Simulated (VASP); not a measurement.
# RbBr (I4/mmm) in VASP: single point with HSE06

Aim: the single point of RbBr with HSE06.

All numbers are computed with VASP 6.6.1; they aren't measurements. Logs are shortened: lines on timing, memory, paths and dates and some standing lists are left out, and cuts for length are marked.

**1. The cell of the first run**

Symmetry: I4/mmm, No. 139, tetragonal system. Conventional cell: a = 5.028 Å, b = 5.028 Å, c = 6.922 Å, α = 90.00°, β = 90.00°, γ = 90.00°. Rb (site symmetry 4/mmm) has 6 Br at 3.46 to 3.56 Å within 4.5 Å. Within 4.5 Å of Br (site symmetry 4/mmm) lie 6 Rb at 3.46 to 3.56 Å.

**2. Single point, HSE06 (biaxial xy strain +2.7%)**

Contents of POSCAR:

```
RbBr
1.0
    0.0000000000      3.5553066430      3.4608260907
    3.5553066430      0.0000000000      3.4608260907
    3.5553066430      3.5553066430      0.0000000000
Rb Br
1 1
Direct
    0.0000000000      0.0000000000      0.0000000000
    0.5000000000      0.5000000000      0.5000000000
```

Contents of INCAR.step1:

```
SYSTEM = RbBr
PREC = Accurate ; ENCUT = 520
EDIFF = 1E-5 ; ISMEAR = 0
SIGMA = 0.01 ; LREAL = .False.
LASPH = .True. ; NELM = 60
ALGO = Normal ; ISIF = 2
LWAVE = .True. ; LCHARG = .False.
GGA = PE ; NBANDS = 15
```

Contents of INCAR.step2:

```
SYSTEM = RbBr
PREC = Accurate ; ENCUT = 520
EDIFF = 1E-6 ; ISMEAR = 0
SIGMA = 0.01 ; LREAL = .False.
LASPH = .True. ; NELM = 60
ALGO = Normal ; ISIF = 2
LWAVE = .False. ; LCHARG = .False.
GGA = PE ; LHFCALC = .True.
HFSCREEN = 0.2079 ; PRECFOCK = Normal
ISTART = 1 ; NBANDS = 15
```

Contents of KPOINTS:

```
regular mesh
0
Gamma
  4 4 4
  0 0 0
```

Potentials or basis: VASP PAW PBE potentials, release 64 (Rb_sv, Br).

Launch:

```console
cat potpaw_PBE.64/Rb_sv/POTCAR potpaw_PBE.64/Br/POTCAR > POTCAR
cp INCAR.step1 INCAR
mpirun -np 1 vasp_std > vasp.out
cp INCAR.step2 INCAR
mpirun -np 1 vasp_std > vasp.out
```

OUTCAR:

```text
SYSTEM = RbBr
   PREC = Accurate
   ENCUT = 520
   EDIFF = 1E-6
   ISMEAR = 0
   LREAL = .False.
   LASPH = .True.
   NELM = 60
   ISIF = 2
   GGA = PE
   LHFCALC = .True.
   HFSCREEN = 0.2079
   PRECFOCK = Normal
   ISTART = 1

 ion  position               nearest neighbor table
   1  0.000  0.000  0.000-   2 3.46   2 3.46   2 3.56   2 3.56   2 3.56   2 3.56
   2  0.500  0.500  0.500-   1 3.46   1 3.46   1 3.56   1 3.56   1 3.56   1 3.56

  LATTYP: Found a body centered tetragonal cell.
 ALAT       =     5.0279628729
 C/A-ratio  =     1.3766315218

  Lattice vectors:

 A1 = (   0.0000000000,  -3.5553066430,  -3.4608260907)
 A2 = (   0.0000000000,   3.5553066430,  -3.4608260907)
 A3 = (   3.5553066430,   0.0000000000,   3.4608260907)

Analysis of symmetry for initial positions (statically):
=====================================================================
 Subroutine PRICEL returns:
 Original cell was already a primitive cell.

 Routine SETGRP: Setting up the symmetry group for a
 body centered tetragonal supercell.

 Subroutine GETGRP returns: Found 16 space group operations
 (whereof 16 operations were pure point group operations)
 out of a pool of 16 trial point group operations.

The static configuration has the point symmetry D_4h.

Analysis of symmetry for dynamics (positions and initial velocities):
=====================================================================
 Subroutine PRICEL returns:
 Original cell was already a primitive cell.

 Routine SETGRP: Setting up the symmetry group for a
 body centered tetragonal supercell.

 Subroutine GETGRP returns: Found 16 space group operations
 (whereof 16 operations were pure point group operations)
 out of a pool of 16 trial point group operations.

The dynamic configuration has the point symmetry D_4h.

 Subroutine INISYM returns: Found 16 space group operations
 (whereof 16 operations are pure point group operations),
 and found     1 'primitive' translations

----------------------------------------------------------------------------------------

                                     Primitive cell

  volume of cell :      87.4911

  direct lattice vectors                    reciprocal lattice vectors
     0.000000000  3.555306643  3.460826091    -0.140634845  0.140634845  0.144474177
     3.555306643  0.000000000  3.460826091     0.140634845 -0.140634845  0.144474177
     3.555306643  3.555306643  0.000000000     0.140634845  0.140634845 -0.144474177

  length of vectors
     4.961604837  4.961604837  5.027962873     0.245823325  0.245823325  0.245823325

  position of ions in fractional coordinates (direct lattice)
     0.000000000  0.000000000  0.000000000
     0.500000000  0.500000000  0.500000000

  ion indices of the primitive-cell ions
   primitive index   ion index
                 1           1
                 2           2

----------------------------------------------------------------------------------------

 KPOINTS: regular mesh

Automatic generation of k-mesh.
 Grid dimensions read from file:
 generate k-points for:    4    4    4

 Generating k-lattice:

  Cartesian coordinates                     Fractional coordinates (reciprocal lattice)
    -0.035158711  0.035158711  0.036118544     0.250000000  0.000000000  0.000000000
     0.035158711 -0.035158711  0.036118544     0.000000000  0.250000000  0.000000000
     0.035158711  0.035158711 -0.036118544     0.000000000  0.000000000  0.250000000

  Length of vectors
     0.061455831  0.061455831  0.061455831

  Shift w.r.t. Gamma in fractional coordinates (k-lattice)
     0.000000000  0.000000000  0.000000000

 Subroutine IBZKPT returns following result:
 ===========================================

 Found     13 irreducible k-points:

 Following reciprocal coordinates:
            Coordinates               Weight
  0.000000  0.000000  0.000000      1.000000
  0.250000  0.000000  0.000000      8.000000
  0.500000  0.000000  0.000000      4.000000
  0.250000  0.250000  0.000000      2.000000
  0.500000  0.250000  0.000000      8.000000
 -0.250000  0.250000  0.000000      4.000000
  0.500000  0.500000  0.000000      1.000000
  0.250000  0.000000  0.250000      4.000000
  0.500000 -0.000000  0.250000     16.000000
 -0.250000  0.000000  0.250000      8.000000
 -0.250000  0.500000  0.250000      4.000000
  0.500000  0.000000  0.500000      2.000000
 -0.250000  0.250000  0.500000      2.000000
   k-points           NKPTS =     13   k-points in BZ     NKDIM =     64   number of bands    NBANDS=     15
   number of dos      NEDOS =    301   number of ions     NIONS =      2
   total plane-waves  NPLWV =  64000
   dimension x,y,z NGX =    40 NGY =   40 NGZ =   40
   dimension x,y,z NGXF=    80 NGYF=   80 NGZF=   80
   ions per type =               1   1
   NGX,Y,Z   is equivalent  to a cutoff of  13.40, 13.40, 13.23 a.u.
   NGXF,Y,Z  is equivalent  to a cutoff of  26.81, 26.81, 26.45 a.u.
 SYSTEM =  RbBr
   PREC   = accura    normal or accurate (medium, high low for compatibility)
   ISTART =      1    job   : 0-new  1-cont  2-samecut
   ICHARG =      0    charge: 1-file 2-atom 10-const
   ISPIN  =      1    spin polarized calculation?
   LNONCOLLINEAR =      F non collinear calculations
   LSORBIT =      F    spin-orbit coupling
   LASPH  =      T    aspherical Exc in radial PAW
   ENCUT  =  520.0 eV  38.22 Ry    6.18 a.u.   9.23  9.23  9.35*2*pi/ulx,y,z
   NELM   =     60;   NELMIN=  2; NELMDL=  0     # of ELM steps
   EDIFF  = 0.1E-05   stopping-criterion for ELM
   LREAL  =      F    real-space projection
   EDIFFG = 0.1E-04   stopping-criterion for IOM
   NSW    =      0    number of steps for IOM
   IBRION =     -1    ionic relax: 0-MD 1-quasi-New 2-CG
   NFREE  =      0    steps in history (QN), initial steepest desc. (CG)
   ISIF   =      2    stress and relaxation
   ISYM   =      3    0-nonsym 1-usesym 2-fastsym
   POTIM  = 0.5000    time-step for ionic-motion
   TEBEG  =    0.0;   TEEND  =   0.0 temperature during run
   PSTRESS=    0.0 pullay stress
   NELECT =      16.0000    total number of electrons
   NUPDOWN=      -1.0000    fix difference up-down
   EMIN   =  10.00;   EMAX   =-10.00  energy-range for DOS
   EFERMI =   0.00;   METHOD = LEGACY
   ISMEAR =     0;   SIGMA  =   0.01  broadening in eV -4-tet -1-fermi 0-gaus
   EFERMI_NEDOS =   21; number of points for ismear=-14 and -15
   IALGO  =     38    algorithm
   IMIX   =      1    mixing-type and parameters
     AMIX     =   0.40;   BMIX     =  1.00
     AMIX_MAG =   1.60;   BMIX_MAG =  1.00
  volume/ion in A,a.u.               =      43.75       295.21
  Fermi-wavevector in a.u.,A,eV,Ry     =   0.929238  1.756005 11.748397  0.863483
  Thomas-Fermi vector in A             =   2.055499
   LORBIT       =      0    0 simple, 1 ext, 2 COOP (PROOUT), +10 PAW based schemes
   GGA     = PE    functional components
   LHFCALC =     T    Hartree Fock is set to
   PRECFOCK=normal    Normal, Fast or Accurate (Low or Medium for compatibility)
   ENCUT4O =  -1.0   cutoff for four orbital integrals eV
   NKREDX  =     1    reduce k-point grid by
   NKREDY  =     1    reduce k-point grid by
   NKREDZ  =     1    reduce k-point grid by
   AEXX    =    0.2500 exact exchange contribution
   HFSCREEN=    0.2079 screening length (either q_TF or 0.3 A-1)
   HFSCREENC=   0.2079 screening length for correlation (either q_TF or 0.3 A-1)
   ENCUTFOCK=  -1.0 apply spherical cutoff to Coloumb kernel
   IVDW    =     0    specifies the selected vdW correction
   LEPSILON=     F    determine dielectric tensor
   LRPA    =     F    only Hartree local field effects (RPA)
 non-spin polarized calculation
 Gauss-broadening in eV      SIGMA  =   0.01
  energy-cutoff  :      520.00
  volume of cell :       87.49
 maximum number of plane-waves:      2392
 NGX is ok and might be reduce to    40

 number of electron      16.0000000 magnetization

 Free energy of the ion-electron system (eV)
  ---------------------------------------------------
  ext. energy  EPLUGINS =         0.00000000
  ---------------------------------------------------
  free energy    TOTEN  =        -7.06875747 eV

  energy without entropy =       -7.06875747  energy(sigma->0) =       -7.06875747

 E-fermi :  -2.8213     XC(G=0):  -5.8167

 val. band max:       -2.9034958087   @ k =   0.0000   0.0000   0.0000
 cond. band min:       2.3846803608   @ k =   0.0000   0.0000   0.0000
 fundamental gap:      5.2881761694
 Fermi energy:        -2.8213257479

 k-point     1 :       0.0000    0.0000    0.0000
  band No.  band energies     occupation
      1     -29.1917      2.00000
      2     -16.0361      2.00000
      3     -12.1022      2.00000
      4     -12.0996      2.00000
      5     -12.0996      2.00000
      6      -2.9219      2.00000
      7      -2.9219      2.00000
      8      -2.9035      2.00000
      9       2.3847      0.00000
     10       5.5302      0.00000
     11       5.5302      0.00000
     12       5.6809      0.00000
     13       6.4270      0.00000
     14       6.5761      0.00000
     15       8.9734      0.00000

 k-point     2 :       0.2500    0.0000    0.0000
  band No.  band energies     occupation
      1     -29.1884      2.00000
      2     -16.0485      2.00000
      3     -12.1040      2.00000
      4     -12.1016      2.00000
      5     -12.0794      2.00000
      6      -3.4023      2.00000
      7      -3.0704      2.00000
      8      -3.0685      2.00000
      9       3.5737      0.00000
     10       5.3544      0.00000
     11       6.2375      0.00000
     12       6.3146      0.00000
     13       7.2012      0.00000
     14       7.3872      0.00000
     15      10.4084      0.00000

 k-point     3 :       0.5000    0.0000    0.0000
  band No.  band energies     occupation
      1     -29.1851      2.00000
      2     -16.0607      2.00000
      3     -12.1083      2.00000
      4     -12.1026      2.00000
      5     -12.0578      2.00000
      6      -3.7958      2.00000
      7      -3.2172      2.00000
      8      -3.2097      2.00000
      9       4.8084      0.00000
     10       5.7346      0.00000
     11       7.7004      0.00000
     12       7.7355      0.00000
     13       8.1420      0.00000
     14       8.3393      0.00000
     15       8.8542      0.00000

 k-point     4 :       0.2500    0.2500    0.0000
  band No.  band energies     occupation
      1     -29.1870      2.00000
      2     -16.0374      2.00000
      3     -12.1287      2.00000
      4     -12.1287      2.00000
      5     -12.0809      2.00000
      6      -3.4729      2.00000
      7      -3.0271      2.00000
      8      -3.0271      2.00000
      9       3.6969      0.00000
     10       4.5405      0.00000
     11       6.9170      0.00000
     12       7.0046      0.00000
     13       7.0046      0.00000
     14       7.8913      0.00000
     15      10.2067      0.00000
[... 109 lines left out ...]
 k-point    11 :      -0.2500    0.5000    0.2500
  band No.  band energies     occupation
      1     -29.1830      2.00000
      2     -16.0029      2.00000
      3     -12.2001      2.00000
      4     -12.1966      2.00000
      5     -12.0914      2.00000
      6      -3.3288      2.00000
      7      -3.2699      2.00000
      8      -3.2344      2.00000
      9       5.1971      0.00000
     10       5.2516      0.00000
     11       6.3283      0.00000
     12       6.7526      0.00000
     13       8.9348      0.00000
     14       9.0425      0.00000
     15       9.1600      0.00000

 k-point    12 :       0.5000    0.0000    0.5000
  band No.  band energies     occupation
      1     -29.1834      2.00000
      2     -15.9865      2.00000
      3     -12.2349      2.00000
      4     -12.1594      2.00000
      5     -12.1467      2.00000
      6      -3.4003      2.00000
      7      -3.0727      2.00000
      8      -3.0656      2.00000
      9       3.9139      0.00000
     10       5.1582      0.00000
     11       7.0219      0.00000
     12       7.5277      0.00000
     13       7.6236      0.00000
     14       8.9995      0.00000
     15       9.2061      0.00000

 k-point    13 :      -0.2500    0.2500    0.5000
  band No.  band energies     occupation
      1     -29.1833      2.00000
      2     -16.0134      2.00000
      3     -12.1904      2.00000
      4     -12.1904      2.00000
      5     -12.0701      2.00000
      6      -3.3805      2.00000
      7      -3.2639      2.00000
      8      -3.2639      2.00000
      9       5.3078      0.00000
     10       5.3078      0.00000
     11       6.2682      0.00000
     12       6.6741      0.00000
     13       9.0536      0.00000
     14       9.2247      0.00000
     15       9.3258      0.00000

------------------------ aborting loop because EDIFF is reached ----------------------------------------

  FORCE on cell =-STRESS in cart. coord.  units (eV):
  Direction    XX          YY          ZZ          XY          YZ          ZX
  --------------------------------------------------------------------------------------
  -------------------------------------------------------------------------------------
  Total       -0.2865075     -0.2865075      0.0370971      0.0000000     -0.0000000      0.0000000
  in kB       -5.2466566     -5.2466566      0.6793391      0.0000000     -0.0000000      0.0000000
  external PRESSURE =      -3.2713247 kB  Pullay stress =       0.0000000 kB

 VOLUME and BASIS-vectors are now :
 -----------------------------------------------------------------------------
  energy-cutoff  :      520.00
  volume of cell :       87.49
      direct lattice vectors                 reciprocal lattice vectors
     0.000000000  3.555306643  3.460826091    -0.140634845  0.140634845  0.144474177
     3.555306643  0.000000000  3.460826091     0.140634845 -0.140634845  0.144474177
     3.555306643  3.555306643  0.000000000     0.140634845  0.140634845 -0.144474177

 POSITION                                       TOTAL-FORCE (eV/Angst)
 -----------------------------------------------------------------------------------
      0.00000      0.00000      0.00000         0.000000      0.000000     -0.000000
      3.55531      3.55531      3.46083         0.000000      0.000000      0.000000
 -----------------------------------------------------------------------------------
    total drift:                               -0.000000     -0.000000     -0.000000

  FREE ENERGIE OF THE ION-ELECTRON SYSTEM (eV)
  ---------------------------------------------------
  free  energy   TOTEN  =        -7.0687574666 eV

  energy  without entropy=       -7.0687574666  energy(sigma->0) =       -7.06875747
```

Run time: 8.4 min. Hardware: 1 thread of Intel Xeon 6975P-C (Granite Rapids), shared host; peak memory 0.35 GiB.

Results:

```yaml
Free_energy: -7.0688 eV
Pressure: -0.3 GPa
Band_gap_on_the_k_mesh: 5.29 eV
```

Caveat: the cell differs from its parent crystal (biaxial xy strain +2.7%); the PAW data sets were made with another functional, which shifts forces and pressure a little.
